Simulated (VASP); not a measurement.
**Co: single point with PBE**

Co:

```
Co
1.0
     0.00000    2.52662    2.52662
     2.52662    0.00000    2.52662
     2.52662    2.52662    0.00000
Co
2
Cartesian
  0.6317 0.6317 0.6317
  4.4216 4.4216 4.4216
```

This cell differs from its parent crystal: volume scaled by 1.08.

```
Program                : VASP 6.6.1
Task                   : single point
Functional             : PBE
Potentials or basis    : VASP PAW PBE potentials, release 64 (Co)
Cutoff                 : 520 eV
k mesh                 : 12 × 12 × 12
Occupations            : fermi-dirac, width 0.1 eV
Spin                   : no spin polarisation
Dipole correction      : no
Further INCAR settings : ALGO = Normal; EDIFF = 1e-06; NBANDS = 16
```

| Property | Result |
| --- | --- |
| Pressure | -8.8 GPa |
| Band gap on the k mesh | zero (band 9 reaches 5.85 eV, above the bottom of band 10 at 5.20 eV) |

Levels at points of the mesh, in eV from the Fermi level:
| k point | band 6 | band 7 | band 8 | band 9 | band 10 | band 11 | band 12 | band 13 |
| --- | --- | --- | --- | --- | --- | --- | --- | --- |
| (0.00, 0.00, 0.00) | -2.57 | -0.92 | -0.92 | -0.92 | 0.25 | 0.25 | 12.52 | 12.52 |
| (0.50, 0.00, 0.00) | -2.55 | -1.30 | -0.52 | -0.52 | 0.08 | 0.08 | 1.33 | 9.16 |
| (0.50, 0.50, 0.00) | -1.87 | -1.17 | -1.17 | 0.23 | 0.23 | 1.73 | 1.73 | 4.73 |

Run time: 30 s on 1 thread of Intel Xeon 6975P-C, on a shared host, peak memory 0.17 GiB.

Caveat: the run has no spin polarisation. Spin polarisation is off, so any magnetic state and its effect on volume and gap are missing.
